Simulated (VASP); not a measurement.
Wanted: the native input for a VASP 6.6.1 run.

- Task: single point
- Functional: LDA
- Potentials or basis: VASP PAW LDA potentials, release 64 (I, Ag)
- Cutoff: 500 eV
- k mesh: 7 × 7 × 7
- Occupations: fermi-dirac, width 0.05 eV
- Spin: no spin polarisation
- Dipole correction: no
- Further INCAR settings: ALGO = Normal; EDIFF = 1e-06; NBANDS = 16

The structure of AgI lies in POSCAR:

```
AgI
1.0
    0.0000000000      3.1927581514      3.1927581514
    3.1927581514      0.0000000000      3.1927581514
    3.1927581514      3.1927581514      0.0000000000
I Ag
1 1
Direct
    0.7500000000      0.7500000000      0.7500000000
    0.0000000000      0.0000000000      0.0000000000
```

The input as run:

INCAR

```
SYSTEM = AgI
ALGO     = Normal         ! electronic algorithm
EDIFF    = 1E-6           ! SCF threshold, eV
ENCUT    = 500            ! plane-wave cutoff, eV
GGA_COMPAT= .False.      
ISIF     = 2              ! what is computed and relaxed
ISMEAR   = -1             ! smearing method
LASPH    = .True.         ! aspherical terms in the spheres
LCHARG   = .True.         ! write CHGCAR
LELF     = .True.         ! ELF
LREAL    = .False.        ! projectors in reciprocal space
LVHAR    = .True.       
LWAVE    = .False.        ! write WAVECAR
NBANDS   = 16             ! bands
NELM     = 120            ! most SCF steps
PREC     = Accurate       ! precision mode
SIGMA    = 0.05           ! smearing width, eV
```

KPOINTS

```
k-points
0
Gamma
  7 7 7
  0 0 0
```

Potentials or basis: VASP PAW LDA potentials, release 64 (I, Ag).

Command:

```console
$ cat potpaw_LDA.64/I/POTCAR potpaw_LDA.64/Ag/POTCAR > POTCAR
$ mpirun -np 1 vasp_std > vasp.out
```

Results of the run:

| Quantity | Value |
| --- | --- |
| Pressure | -0.7 GPa |
| Band gap on the k mesh | 1.09 eV, direct |

Caveat: spin-orbit coupling is left out, which moves the levels of the heavy elements.

Wall time 21 s on 1 thread of Intel(R) Xeon(R) Platinum 8375C CPU @ 2.90GHz (Ice Lake), on a shared host, peak memory 0.18 GiB.
